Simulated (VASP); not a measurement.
A run of VASP 6.6.1 is set up as follows.

File INCAR:

```
PREC = Accurate ; ENCUT = 600
EDIFF = 1E-6 ; ISMEAR = 0
SIGMA = 0.01 ; LREAL = F
LASPH = T ; NELM = 120
ALGO = Normal ; ISIF = 2
LWAVE = F ; LCHARG = F
GGA = PS ; NBANDS = 11
GGA_COMPAT = F
```

The input KPOINTS:

```
Automatic mesh
0
Gamma
  9 9 9
```

The input POSCAR:

```
C
1.0
    0.0198519884      1.7700320685      1.7700320685
    1.7700320685      0.0198519884      1.7700320685
    1.7700320685      1.7700320685      0.0198519884
C
2
Direct
    0.0001920955      0.0001920955      0.0001920955
    0.2498079045      0.2498079045      0.2498079045
```

Potentials or basis: VASP PAW PBE potentials, release 64 (C).

The run is started by

```bash
$ cat potpaw_PBE.64/C/POTCAR > POTCAR
$ mpirun -np 1 vasp_std > vasp.out
```

Q: Predict the band gap on the k mesh.

A: 4.09 eV (least direct gap 5.29 eV).

Q: Estimate the pressure.

A: 14.2 GPa.

Q: Predict the largest force.

A: 0.004 eV/Å.

Forces on the atoms (eV/Å):
```
C    0.002  0.002  0.002
C   -0.002 -0.002 -0.002
```

Caveat: the cell stands under pressure; the PAW data sets were made with another functional, which shifts forces and pressure a little. A k mesh can miss the band edges.

The PBEsol single point behind this (2 atoms in its input) took 15 s on one MPI rank of Intel Xeon 8259CL. The host was shared with other jobs.
